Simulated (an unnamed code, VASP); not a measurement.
## CdS in VASP and in the unnamed code

```
CELL_PARAMETERS angstrom
0.00000 2.94320 2.94320
2.94320 0.00000 2.94320
2.94320 2.94320 0.00000
ATOMIC_POSITIONS crystal
Cd 0.00000 0.00000 0.00000
S 0.25000 0.25000 0.25000
```

Alike in both runs: functional HSE06; k mesh 6 × 6 × 6; occupations gaussian, width 0.02 eV; no spin polarisation.

The unnamed code relaxed the structure, and its values are those at the end. VASP's run is a single point on that final structure, the one shown.

|  | VASP | unnamed code |
| --- | --- | --- |
| version | VASP 6.6.1 | unnamed code |
| potentials or method | VASP PAW PBE potentials, release 64 (Cd, S) | scalar-relativistic, plane waves, PAW |
| plane-wave cutoff (eV) | 520 | 420 |
| valence electrons in the cell | 18 | 26 |

|  | VASP | unnamed code | unnamed code less VASP |
| --- | --- | --- | --- |
| gap on the k mesh at the Fermi level (eV) | 2.10 | 2.10 | -0.003 |
| least direct gap on the mesh (eV) | 2.10 | 2.10 | -0.003 |
| pressure (GPa) | 0.3 | 0.0 | -0.27 |

With one functional, cell and mesh, what is left measures potentials, basis and numerics. VASP's potentials hold 18 valence electrons a cell and the unnamed code's 26, so a difference there can come from the potentials and not from the codes.

Time and hardware:

- unnamed code: 31 s of wall time on 4 threads of an Arm Neoverse V2, started by `dft run input.yaml --threads 4 --pin off --max-ram 10240MiB --backend cpu --events-out ev --progress --plain --runs-dir out`.

Each run was timed once on a shared host, so it is rough. The unnamed code's time covers its whole relaxation, of 3 steps. The unnamed code was a development build.
